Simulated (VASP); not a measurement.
CdH2O2:

```
Cd H O
1.0
     3.50197    0.00000    0.00000
    -1.75099    3.03280    0.00000
     0.00000    0.00000    4.56918
Cd H O
1 2 2
Cartesian
  0.0000 0.0000 0.0000
  1.7510 1.0109 2.4987
  0.0000 2.0219 2.0704
  1.7510 1.0109 3.4644
  0.0000 2.0219 1.1048
```

Base run:

```yaml
Program: VASP 6.6.1
Functional: PBEsol
Potentials_or_basis: VASP PAW PBE potentials, release 64 (Cd_sv_GW, H, O)
Cutoff: 700 eV
k_mesh: 6 × 6 × 4
Occupations: fermi-dirac, width 0.2 eV
Spin: no spin polarisation
```

Its results: band gap on the k mesh 1.64 eV (least direct gap 2.01 eV); pressure 1.2 GPa; largest force 0.768 eV/Å.

Problem. The run is repeated on the same cell with these changes: k mesh from 6 × 6 × 4, through Γ to 6 × 6 × 4, shifted; occupations from fermi-dirac, width 0.2 eV to gaussian, width 0.01 eV. What comes out?

Solution. Band gap on the k mesh 1.92 eV (least direct gap 2.19 eV); pressure 1.2 GPa; largest force 0.767 eV/Å.

Caveats: the PAW data sets were made with another functional, which shifts forces and pressure a little; a shifted mesh leaves out Γ, where band edges can lie (at least some runs).

A k mesh can miss the band edges.

Cost: of two timed runs behind this (PBEsol single point; inputs of 5 atoms), the shorter needed 44 s of wall time and the longer 79 s, on one MPI rank of AMD EPYC 7R13 (Zen 3) or AMD EPYC 7R43 (Zen 3). Launch command: `mpirun -np 1 vasp_std > vasp.out`. The hosts were shared with other jobs.
